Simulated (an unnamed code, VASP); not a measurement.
Bi: VASP beside the unnamed code

INCAR

```
SYSTEM = Bi
ALGO     = Fast           ! electronic algorithm
EDIFF    = 1E-6           ! SCF threshold, eV
ENCUT    = 520            ! plane-wave cutoff, eV
GGA      = CA             ! functional
ISIF     = 2              ! what is computed and relaxed
ISMEAR   = -1             ! smearing method
LASPH    = .TRUE.         ! aspherical terms in the spheres
LCHARG   = .FALSE.        ! write CHGCAR
LREAL    = .FALSE.        ! projectors in reciprocal space
LWAVE    = .FALSE.        ! write WAVECAR
NBANDS   = 38             ! bands
NELM     = 100            ! most SCF steps
PREC     = Accurate       ! precision mode
SIGMA    = 0.05           ! smearing width, eV
```

Contents of KPOINTS:

```
k-points
0
G
  7 7 7
  0 0 0
```

File POSCAR:

```
Bi
1.0
   -4.5370201173      4.5370201173      2.1061448736
    4.5370201173     -4.5370201173      2.1061448736
    4.5370201173      4.5370201173     -2.1061448736
Bi
4
Direct
    0.1456555000      0.3543445000      0.5000000000
    0.8543445000      0.6456555000      0.5000000000
    0.6456555000      0.1456555000      0.7913110000
    0.3543445000      0.8543445000      0.2086890000
```

File input.yaml:

```yaml
crystal:
  lattice:
    - [-4.5370201173, 4.5370201173, 2.1061448736]
    - [4.5370201173, -4.5370201173, 2.1061448736]
    - [4.5370201173, 4.5370201173, -2.1061448736]
  atoms:
    - { symbol: Bi, position: [0.1456555, 0.3543445, 0.5] }
    - { symbol: Bi, position: [0.8543445, 0.6456555, 0.5] }
    - { symbol: Bi, position: [0.6456555, 0.1456555, 0.791311] }
    - { symbol: Bi, position: [0.3543445, 0.8543445, 0.208689] }
hamiltonian:
  xc: lda
  pseudopotentials: { kind: paw }
kpoints:
  mp_grid: { grid: [7, 7, 7] }
scf:
  occupations: { method: fermi_dirac, width: 0.05 }
output:
  forces: true
  stress: true
  eigenvalues: true
  write_density: true
  write_potential: true
  elf: true
  volumetric_format: npy
```

Alike in both runs: task single point; functional LDA; k mesh 7 × 7 × 7; occupations fermi-dirac, width 0.05 eV; no spin polarisation.

|  | VASP | unnamed code |
| --- | --- | --- |
| version | VASP 6.6.1 | unnamed code |
| potentials or method | VASP PAW LDA potentials, release 64 (Bi_d) | unnamed-code PAW |
| plane-wave cutoff (eV) | 520 | 420 |
| valence electrons in the cell | 60 | 60 |

|  | VASP | unnamed code | unnamed code less VASP |
| --- | --- | --- | --- |
| gap on the k mesh at the Fermi level (eV) | none | none | - |
| pressure (GPa) | -4.4 | -4.4 | -0.01 |
| traceless stress, the component that is largest in VASP (GPa) | -0.78 | -0.80 | -0.029 |
| rms of the force components (eV/Å) | 0.174 | 0.179 | +0.0050 |

LDA's correlation is that of Perdew and Zunger in VASP and of Perdew and Wang (1992) in the unnamed code. Atom by atom the forces differ by 0.005 eV/Å (rms over components). A gap of «none» marks a metal or a gap that the smearing closes.

Spin-orbit coupling is off throughout.

Cost of the runs:

- unnamed code: 5.1 s of wall time on 2 threads of an Intel Xeon Platinum 8488C (Sapphire Rapids), started by `dft run input.yaml --threads 2 --pin off --max-ram 5632MiB --backend cpu --events-out ev --progress --plain --runs-dir out`.

Each run was timed once on a host shared with other jobs, which can slow it. A time includes anything else that the run computed. The unnamed code was a development build.
